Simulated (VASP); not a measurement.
A run of VASP 6.6.1 is set up as follows.

INCAR

```
ALGO = Normal ; EDIFF = 1E-6
ENCUT = 420 ; GGA = PE
GGA_COMPAT = False ; ISIF = 2
ISMEAR = 0 ; LASPH = True
LCHARG = True ; LELF = True
LREAL = False ; LVHAR = True
LWAVE = False ; NBANDS = 77
NELM = 120 ; PREC = Accurate
SIGMA = 0.1
```

KPOINTS

```
k-points
0
Gamma
  3 3 2
```

The input POSCAR:

```
BaTa2Ga2BH2
1.0
   -4.7267760000      0.0174770000      0.0415550000
    0.6153250000      4.7077530000     -0.0776650000
    0.1112800000      0.1889040000    -12.0435720000
Ta B H Ba Ga
4 2 4 2 4
Direct
    0.5821667051      0.5469344830      0.9578464156
    0.1578182696      0.9426293321      0.8868459317
    0.3039960330      0.4488404658      0.7450610467
    0.6869445143      0.0589755928      0.8081657701
    0.0135487865      0.3727533977      0.9335603364
    0.8021229379      0.6167812724      0.7833259851
    0.1763152509      0.4043064801      0.4260497066
    0.6749086566      0.4379817832      0.1130921934
    0.1325838285      0.6320894649      0.6193979903
    0.6812286279      0.6038869011      0.3195580663
    0.6543345389      0.5019799840      0.5441675108
    0.1449983819      0.5039856781      0.2151768894
    0.1573628049      0.0305897209      0.4127436163
    0.6331219433      0.0220890541      0.0882517941
    0.1544470617      0.0049146135      0.6475878879
    0.6636306863      0.0108463430      0.3108606643
```

Potentials or basis: VASP PAW PBE potentials, release 64 (Ta_pv, B, H, Ba_sv, Ga_d).

The run is started by

```sh
$ cat potpaw_PBE.64/Ta_pv/POTCAR potpaw_PBE.64/B/POTCAR potpaw_PBE.64/H/POTCAR potpaw_PBE.64/Ba_sv/POTCAR potpaw_PBE.64/Ga_d/POTCAR > POTCAR
$ mpirun -np 1 vasp_std > vasp.out
```

(1) Estimate the band gap on the k mesh.

(2) What does it give for the largest force?

Results:

(1) zero (bands 63 and 64 overlap by 0.29 eV).

(2) 4.717 eV/Å.

Caveat: the k points lie up to 0.45 Å⁻¹ apart; spin-orbit coupling is left out, which moves the levels of the heavy elements.

Run time: the PBE single point behind this (16 atoms in its input) took 7.6 min of wall time on one MPI rank of Intel Xeon 8481C. The host was shared with other jobs.
